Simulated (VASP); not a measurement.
## Si2Ni (fluorite type): relaxation of cell and atoms with PBE

The system is Si2Ni (fluorite type).

```
Ni Si
1.0
     0.00000    2.65868    2.65868
     2.65868    0.00000    2.65868
     2.65868    2.65868    0.00000
Ni Si
1 2
Direct
  0.00000 0.00000 0.00000
  0.25000 0.25000 0.25000
  0.75000 0.75000 0.75000
```

```
Program                : VASP 6.6.1
Task                   : relaxation of cell and atoms
Functional             : PBE
Potentials or basis    : VASP PAW PBE potentials, release 64 (Ni, Si)
Cutoff                 : 600 eV
k mesh                 : 11 × 11 × 11
Occupations            : fermi-dirac, width 0.1 eV
Spin                   : no spin polarisation
Dipole correction      : no
Further INCAR settings : ALGO = Normal; EDIFF = 1e-07; IBRION = 2; EDIFFG = -0.005; NSW = 60; ISIF = 3
```

| Property | Result |
| --- | --- |
| Relaxed volume | 13.44 Å³/atom |
| Relaxed cell | a = 3.849 Å, b = 3.849 Å, c = 3.849 Å, α = 60.00°, β = 60.00°, γ = 60.00° |
| Space group after relaxing (to 0.1 Å) | Fm-3m (No. 225) |
| Energy gained by relaxing | 32.5 meV/atom |
| Ionic steps | 11 |
| Pressure after relaxing | 0.0 GPa |
| Band gap on the k mesh | zero (bands 9 and 10 overlap by 2.14 eV) |

The path:
| step | energy change (eV) | largest force (eV/Å) | pressure (GPa) | volume (Å³) |
| --- | --- | --- | --- | --- |
| 1 | 0.0000 | 0.0000 | 12.05 | 37.59 |
| 2 | -0.0311 | 0.0000 | -7.66 | 42.95 |
| 3 | -0.0974 | 0.0000 | -0.09 | 40.37 |
| 4 | -0.0974 | 0.0000 | 0.15 | 40.32 |
| 5 | -0.0974 | 0.0000 | 0.14 | 40.32 |
| 6 | -0.0974 | 0.0000 | 0.15 | 40.32 |
| 7 | -0.0974 | 0.0000 | 0.11 | 40.32 |
| 8 | -0.0974 | 0.0000 | 0.11 | 40.32 |
| 9 | -0.0974 | 0.0000 | 0.10 | 40.32 |
| 10 | -0.0974 | 0.0000 | 0.07 | 40.32 |
| 11 | -0.0974 | 0.0000 | 0.00 | 40.32 |

Final structure:
```yaml
crystal:
  lattice:
    - [0.00000, 2.72163, 2.72163]
    - [2.72163, 0.00000, 2.72163]
    - [2.72163, 2.72163, 0.00000]
  atoms:
    - { symbol: Ni, position: [0.00000, 0.00000, 0.00000] }
    - { symbol: Si, position: [0.25000, 0.25000, 0.25000] }
    - { symbol: Si, position: [0.75000, 0.75000, 0.75000] }
```

Levels at points of the mesh, in eV from the Fermi level:
```tsv
k point	band 6	band 7	band 8	band 9	band 10	band 11	band 12	band 13
(0.00, 0.00, 0.00)	-3.36	-0.41	1.72	1.72	1.72	2.36	2.36	2.36
```

Wall time 2.5 min on 1 thread of Intel(R) Xeon(R) Platinum 8375C CPU @ 2.90GHz (Ice Lake) (shared host), peak memory 0.19 GiB.

Spin polarisation is off, so any magnetic state and its effect on volume and gap are missing.
